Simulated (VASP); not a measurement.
# NaRh in VASP: further runs

The runs below take NaRh through single point, with PBE.

Program: VASP 6.6.1. These are calculated values, not measurements. Logs are shortened: lines on timing, memory, paths and dates and some standing lists are left out, and cuts for length are marked.

## 1. The cell of the first run

The typed cell holds 4 atoms: a = 2.744 Å, b = 4.826 Å, c = 5.013 Å, α = 90.00°, β = 90.00°, γ = 90.00°.

## 2. Single point, PBE

File INCAR:

```
SYSTEM = NaRh
PREC = Accurate
ENCUT = 520
EDIFF = 1E-6
ISMEAR = 0
SIGMA = 0.2
LREAL = .False.
LASPH = .True.
NELM = 100
ALGO = Fast
ISIF = 2
LWAVE = .False.
LCHARG = .False.
GGA = PE
NBANDS = 30
```

File KPOINTS:

```
regular mesh
0
Gamma
  8 4 4
  0 0 0
```

File POSCAR:

```
NaRh
1.0
   -1.3725561392     -2.3759901092      0.0002441589
    4.1793414043     -2.4139187439      0.0002057889
    0.0001643883      0.0006522101      5.0127603470
Na Rh
2 2
Direct
    0.8747899704      0.2882409403      0.4999948367
    0.3747699704      0.7882326023      0.5000059837
    0.3752170370      0.4617581580      0.9999966741
    0.8752230222     -0.0382317007      0.0000025055
```

Potentials or basis: VASP PAW PBE potentials, release 64 (Na_pv, Rh_pv).

On the command line:

```console
$ cat potpaw_PBE.64/Na_pv/POTCAR potpaw_PBE.64/Rh_pv/POTCAR > POTCAR
$ mpirun -np 1 vasp_std > vasp.out
```

OUTCAR:

```text
SYSTEM = NaRh
   PREC = Accurate
   ENCUT = 520
   EDIFF = 1E-6
   ISMEAR = 0
   LREAL = .False.
   LASPH = .True.
   NELM = 100
   ISIF = 2
   GGA = PE

 ion  position               nearest neighbor table
   1  0.875  0.288  0.500-   2 2.78   2 2.78   2 2.78   2 2.78   4 2.96   4 2.96   3 2.98   3 2.98
                             3 2.98   3 2.98
   2  0.375  0.788  0.500-   1 2.78   1 2.78   1 2.78   1 2.78   3 2.96   3 2.96   4 2.98   4 2.98
                             4 2.98   4 2.98
   3  0.375  0.462  1.000-   4 2.78   4 2.78   4 2.78   4 2.78   2 2.96   2 2.96   1 2.98   1 2.98
                             1 2.98   1 2.98
   4  0.875  0.962  0.000-   3 2.78   3 2.78   3 2.78   3 2.78   1 2.96   1 2.96   2 2.98   2 2.98
                             2 2.98   2 2.98

  LATTYP: Found a simple monoclinic cell.
 ALAT       =     4.8263752774
 B/A-ratio  =     1.0386180320
 C/A-ratio  =     2.0791988006
 COS(beta)  =    -0.9618897051

  Lattice vectors:

 A1 = (   4.1793414043,  -2.4139187439,   0.0002057889)
 A2 = (  -0.0001643883,  -0.0006522101,  -5.0127603470)
 A3 = (  -6.9861266694,   7.2038275970,  -0.0006557367)

Analysis of symmetry for initial positions (statically):
=====================================================================
 Subroutine PRICEL returns:
 Original cell was already a primitive cell.

 Routine SETGRP: Setting up the symmetry group for a
 simple monoclinic supercell.

 Subroutine GETGRP returns: Found  1 space group operations
 (whereof  1 operations were pure point group operations)
 out of a pool of  4 trial point group operations.

The static configuration has the point symmetry C_1 .

Analysis of symmetry for dynamics (positions and initial velocities):
=====================================================================
 Subroutine PRICEL returns:
 Original cell was already a primitive cell.

 Routine SETGRP: Setting up the symmetry group for a
 simple monoclinic supercell.

 Subroutine GETGRP returns: Found  1 space group operations
 (whereof  1 operations were pure point group operations)
 out of a pool of  4 trial point group operations.

The dynamic configuration has the point symmetry C_1 .

 Subroutine INISYM returns: Found  1 space group operations
 (whereof  1 operations are pure point group operations),
 and found     1 'primitive' translations

----------------------------------------------------------------------------------------

                                     Primitive cell

  volume of cell :      66.3856
[... 94 lines left out ...]
   LREAL  =      F    real-space projection
   EDIFFG = 0.1E-04   stopping-criterion for IOM
   NSW    =      0    number of steps for IOM
   IBRION =     -1    ionic relax: 0-MD 1-quasi-New 2-CG
   NFREE  =      0    steps in history (QN), initial steepest desc. (CG)
   ISIF   =      2    stress and relaxation
   ISYM   =      2    0-nonsym 1-usesym 2-fastsym
   POTIM  = 0.5000    time-step for ionic-motion
   TEBEG  =    0.0;   TEEND  =   0.0 temperature during run
   PSTRESS=    0.0 pullay stress
   NELECT =      44.0000    total number of electrons
   NUPDOWN=      -1.0000    fix difference up-down
   EMIN   =  10.00;   EMAX   =-10.00  energy-range for DOS
   EFERMI =   0.00;   METHOD = LEGACY
   ISMEAR =     0;   SIGMA  =   0.20  broadening in eV -4-tet -1-fermi 0-gaus
   EFERMI_NEDOS =   21; number of points for ismear=-14 and -15
   IALGO  =     68    algorithm
   IMIX   =      4    mixing-type and parameters
     AMIX     =   0.40;   BMIX     =  1.00
     AMIX_MAG =   1.60;   BMIX_MAG =  1.00
  volume/ion in A,a.u.               =      16.60       112.00
  Fermi-wavevector in a.u.,A,eV,Ry     =   1.427363  2.697326 27.720047  2.037366
  Thomas-Fermi vector in A             =   2.547541
   LORBIT       =      0    0 simple, 1 ext, 2 COOP (PROOUT), +10 PAW based schemes
   GGA     = PE    functional components
   LHFCALC =     F    Hartree Fock is set to
   AEXX    =    0.0000 exact exchange contribution
   IVDW    =     0    specifies the selected vdW correction
   LEPSILON=     F    determine dielectric tensor
   LRPA    =     F    only Hartree local field effects (RPA)
 non-spin polarized calculation
 RMM-DIIS sequential band-by-band and
 Gauss-broadening in eV      SIGMA  =   0.20
  energy-cutoff  :      520.00
  volume of cell :       66.39
 maximum number of plane-waves:      1816
   NGX = 11   NGY = 17   NGZ = 19

 number of electron      43.9999992 magnetization

 Free energy of the ion-electron system (eV)
  ---------------------------------------------------
  ext. energy  EPLUGINS =         0.00000000
  ---------------------------------------------------
  free energy    TOTEN  =       -15.95603470 eV

  energy without entropy =      -15.87026084  energy(sigma->0) =      -15.91314777

 E-fermi :   5.7252     XC(G=0): -10.8675

 val. band max:        5.7157855585   @ k =   0.1250   0.0000   0.5000
 cond. band min:       5.7574339959   @ k =   0.1250   0.2500   0.5000
 fundamental gap:      0.0416484373
 Fermi energy:         5.7252186203

 k-point     1 :       0.0000    0.0000    0.0000
  band No.  band energies     occupation
      1     -40.2013      2.00000
      2     -39.9101      2.00000
      3     -39.8156      2.00000
      4     -39.7965      2.00000
      5     -39.7128      2.00000
      6     -39.6572      2.00000
[... 781 lines left out ...]
     29      14.2522      0.00000
     30      14.5832      0.00000

 [... further k-points ...]

------------------------ aborting loop because EDIFF is reached ----------------------------------------

  FORCE on cell =-STRESS in cart. coord.  units (eV):
  Direction    XX          YY          ZZ          XY          YZ          ZX
  --------------------------------------------------------------------------------------
  -------------------------------------------------------------------------------------
  Total        0.0230789      0.0447649      0.0240126      0.0207570     -0.0001863     -0.0001503
  in kB        0.5569961      1.0803749      0.5795313      0.5009587     -0.0044968     -0.0036276
  external PRESSURE =       0.7389675 kB  Pullay stress =       0.0000000 kB

 VOLUME and BASIS-vectors are now :
 -----------------------------------------------------------------------------
  energy-cutoff  :      520.00
  volume of cell :       66.39
      direct lattice vectors                 reciprocal lattice vectors
    -1.372556139 -2.375990109  0.000244159    -0.182274539 -0.315581259  0.000047038
     4.179341404 -2.413918744  0.000205789     0.179410555 -0.103641449  0.000007601
     0.000164388  0.000652210  5.012760347     0.000001513  0.000019626  0.199490883

 POSITION                                       TOTAL-FORCE (eV/Angst)
 -----------------------------------------------------------------------------------
      0.00404     -2.77396      2.50663        -0.000315     -0.000340      0.000036
      2.77998     -2.79285      2.50666        -0.000099     -0.000580     -0.000067
      1.41500     -2.00551      5.01293         0.000277      0.000308      0.000019
      2.81827     -4.40115      0.00042         0.000137      0.000612      0.000013
 -----------------------------------------------------------------------------------
    total drift:                               -0.000888      0.000635      0.000020

  FREE ENERGIE OF THE ION-ELECTRON SYSTEM (eV)
  ---------------------------------------------------
  free  energy   TOTEN  =       -15.9560346969 eV

  energy  without entropy=      -15.8702608426  energy(sigma->0) =      -15.91314777
```

OSZICAR:

```text
N       E                     dE             d eps       ncg     rms          rms(c)
DAV:   1     0.520515175728E+03    0.52052E+03   -0.24766E+04  4080   0.186E+03
DAV:   2     0.105909862998E+02   -0.50992E+03   -0.49332E+03  4206   0.540E+02
DAV:   3    -0.162069069725E+02   -0.26798E+02   -0.25863E+02  4594   0.131E+02
DAV:   4    -0.167286911823E+02   -0.52178E+00   -0.52100E+00  4536   0.191E+01
DAV:   5    -0.167428429114E+02   -0.14152E-01   -0.14151E-01  5212   0.319E+00    0.765E+00
RMM:   6    -0.161686421692E+02    0.57420E+00   -0.22293E+00  4168   0.938E+00    0.242E+00
RMM:   7    -0.160085099928E+02    0.16013E+00   -0.14621E-01  4530   0.262E+00    0.151E+00
RMM:   8    -0.159566280271E+02    0.51882E-01   -0.89725E-02  4657   0.204E+00    0.358E-01
RMM:   9    -0.159564710481E+02    0.15698E-03   -0.14677E-02  5373   0.962E-01    0.303E-01
RMM:  10    -0.159563398549E+02    0.13119E-03   -0.32827E-03  5495   0.403E-01    0.228E-01
RMM:  11    -0.159560533828E+02    0.28647E-03   -0.10808E-03  4955   0.296E-01    0.388E-02
RMM:  12    -0.159560277947E+02    0.25588E-04   -0.26872E-04  6049   0.116E-01    0.202E-02
RMM:  13    -0.159560345463E+02   -0.67516E-05   -0.61875E-05  6042   0.576E-02    0.734E-03
RMM:  14    -0.159560350501E+02   -0.50380E-06   -0.10097E-05  5314   0.218E-02    0.441E-03
RMM:  15    -0.159560346969E+02    0.35321E-06   -0.13981E-06  2755   0.104E-02
   1 F= -.15956035E+02 E0= -.15913148E+02  d E =-.857739E-01
```

Wall time 1.9 min (1 thread of Intel Xeon Platinum 8259CL at 2.50GHz (Skylake/Cascade Lake), shared host); peak memory 0.24 GiB.

Results:

| Property | Result |
| --- | --- |
| Free energy | -15.9560 eV |
| Pressure | 0.1 GPa |
| Band gap on the k mesh | zero (bands 22 and 23 overlap by 1.38 eV) |

Stress tensor (GPa, compression positive):
```
0.06 0.05 0.00
0.05 0.11 0.00
0.00 0.00 0.06
```

## 3. Single point, PBE, collinear spin, ferromagnetic start

File INCAR:

```
SYSTEM = NaRh
PREC = Accurate ; ENCUT = 520
EDIFF = 1E-6 ; ISMEAR = 0
SIGMA = 0.1 ; LREAL = .False.
LASPH = .True. ; NELM = 150
ALGO = Normal ; ISIF = 2
LWAVE = .False. ; LCHARG = .False.
ISPIN = 2 ; MAGMOM = 0 1
LORBIT = 11 ; LMAXMIX = 4
GGA = PE ; NBANDS = 22
```

File KPOINTS:

```
Automatic mesh
0
Gamma
  4 8 8
  0 0 0
```

File POSCAR:

```
NaRh
1.0
    5.0127603922      0.0000000000      0.0000000000
    0.0000000000      1.3719729784      2.4131876387
    0.0000000000     -1.3719729784      2.4131876387
Na Rh
1 1
Direct
    0.5000000000      0.4134568009      0.4134568009
    0.0000000000      0.0869832582      0.0869832582
```

Potentials or basis: VASP PAW PBE potentials, release 64 (Na_pv, Rh_pv).

On the command line:

```console
$ cat potpaw_PBE.64/Na_pv/POTCAR potpaw_PBE.64/Rh_pv/POTCAR > POTCAR
$ mpirun -np 1 vasp_std > vasp.out
```

Wall time 2.2 min (1 thread of Intel Xeon Platinum 8259CL at 2.50GHz (Skylake/Cascade Lake), shared host); peak memory 0.22 GiB.

The run converged. Its results:

| Item | Value |
| --- | --- |
| Free energy | -7.9566 eV |
| Pressure | 0.0 GPa |
| Net moment | 0.12 μB per cell |
| Site moments | Na -0.00; Rh +0.13 μB |
| Valence electrons inside the program's atomic spheres | Na 6.13; Rh 13.68 |

Stress tensor (GPa, compression positive):
```
 0.03  0.00  0.00
 0.00  0.64  0.00
 0.00  0.00 -0.57
```

Levels at points of the mesh, in eV from the Fermi level:
Spin up:
| k point | band 8 | band 9 | band 10 | band 11 | band 12 | band 13 | band 14 | band 15 |
| --- | --- | --- | --- | --- | --- | --- | --- | --- |
| (0.00, 0.00, 0.00) | -3.29 | -1.75 | -1.53 | 0.15 | 0.19 | 0.86 | 4.13 | 17.04 |
| (0.50, 0.00, 0.00) | -2.68 | -2.13 | -1.75 | -1.53 | 0.14 | 0.18 | 7.99 | 12.44 |
| (0.00, 0.50, 0.00) | -2.89 | -1.20 | -0.44 | 1.32 | 1.67 | 4.93 | 6.41 | 8.13 |
| (0.50, 0.50, 0.00) | -3.07 | -0.84 | -0.43 | 1.32 | 2.51 | 3.31 | 6.38 | 6.82 |
| (0.00, 0.50, 0.50) | -2.87 | -1.26 | -0.36 | 1.29 | 1.55 | 4.75 | 6.21 | 8.10 |
| (0.50, 0.50, 0.50) | -3.06 | -0.90 | -0.35 | 1.29 | 2.39 | 3.11 | 6.38 | 6.60 |
Spin down:
```csv
k point,band 7,band 8,band 9,band 10,band 11,band 12,band 13,band 14,band 15,band 16
"(0.00, 0.00, 0.00)",-5.49,-3.26,-1.69,-1.47,0.29,0.34,0.86,4.14,17.04,17.39
"(0.50, 0.00, 0.00)",-4.86,-2.69,-2.10,-1.69,-1.47,0.29,0.33,7.99,12.44,17.34
"(0.00, 0.50, 0.00)",-3.90,-2.78,-1.16,-0.29,1.40,1.66,4.95,6.41,8.12,11.34
"(0.50, 0.50, 0.00)",-3.88,-2.96,-0.80,-0.29,1.40,2.51,3.30,6.38,6.85,12.95
"(0.00, 0.50, 0.50)",-3.92,-2.77,-1.22,-0.21,1.36,1.55,4.76,6.21,8.09,11.22
"(0.50, 0.50, 0.50)",-3.90,-2.96,-0.85,-0.21,1.36,2.39,3.10,6.39,6.63,13.11
```

## 4. Single point, PBE

File INCAR:

```
  ALGO = Fast
  EDIFF = 1E-6
  ENCUT = 520
  GGA = PE
  ISIF = 2
  ISMEAR = 0
  LASPH = T
  LCHARG = F
  LREAL = F
  LWAVE = F
  NBANDS = 18
  NELM = 100
  PREC = Accurate
  SIGMA = 0.1
```

File KPOINTS:

```
k-points
0
Gamma
  12 22 22
```

File POSCAR:

```
NaRh
1.0
    5.0103370195      0.0000000000      0.0000000000
    0.0000000000      1.3811858776      2.3933728955
    0.0000000000     -1.3811858776      2.3933728955
Na Rh
1 1
Direct
    0.5000000000      0.4158499531      0.4158499531
    0.0000000000      0.0845901060      0.0845901060
```

On the command line:

```console
$ cat potpaw_PBE.64/Na_pv/POTCAR potpaw_PBE.64/Rh_pv/POTCAR > POTCAR
$ mpirun -np 1 vasp_std > vasp.out
```

It took 7.2 min on 1 thread of Intel Xeon Platinum 8259CL at 2.50GHz (Skylake/Cascade Lake), shared host; peak memory 0.58 GiB.

The run converged. Its results:

| Property | Result |
| --- | --- |
| Free energy | -7.9707 eV |
| Pressure | 0.2 GPa |
| Largest force | 0.005 eV/Å |
| Band gap on the k mesh | zero (bands 11 and 12 overlap by 1.39 eV) |

Forces in eV/Å, atoms in the order of the input:
```
Na   0.000  0.000  0.005
Rh   0.000  0.000 -0.005
```

Levels at points of the mesh, in eV from the Fermi level:
```tsv
k point	band 9	band 10	band 11	band 12	band 13	band 14
(0.00, 0.00, 0.00)	-1.74	-1.74	0.20	0.21	0.83	4.11
(0.50, 0.00, 0.00)	-2.14	-1.75	-1.74	0.20	0.20	7.96
(0.00, 0.50, 0.00)	-1.22	-0.38	1.22	1.57	4.85	6.34
(0.50, 0.50, 0.00)	-0.85	-0.37	1.22	2.41	3.23	6.36
(0.00, 0.50, 0.50)	-1.22	-0.38	1.22	1.58	4.83	6.32
(0.50, 0.50, 0.50)	-0.86	-0.37	1.22	2.41	3.21	6.38
```

## 5. Overview

| spin | cell | k mesh | smearing | gap on the mesh (eV) | pressure (GPa) |
| --- | --- | --- | --- | --- | --- |
| off | a = 2.744, b = 4.826, c = 5.013 Å, 4 atoms, atomic positions A | 8 × 4 × 4 | gaussian 0.2 eV | none | 0.1 |
| collinear, ferromagnetic start | a = 5.013, b = 2.776, c = 2.776 Å, angles 59.2, 90.0, 90.0°, 2 atoms, atomic positions B | 4 × 8 × 8 | gaussian 0.1 eV | none | 0.0 |
| off | a = 5.010, b = 2.763, c = 2.763 Å, angles 60.0, 90.0, 90.0°, 2 atoms, atomic positions B | 12 × 22 × 22 | gaussian 0.1 eV | none | 0.2 |

Alike in all rows: task single point; level PBE; potentials or basis VASP PAW PBE potentials, release 64 (Na_pv, Rh_pv); cutoff (eV) 520.

Absolute energies hang on the potentials; compare differences alone.
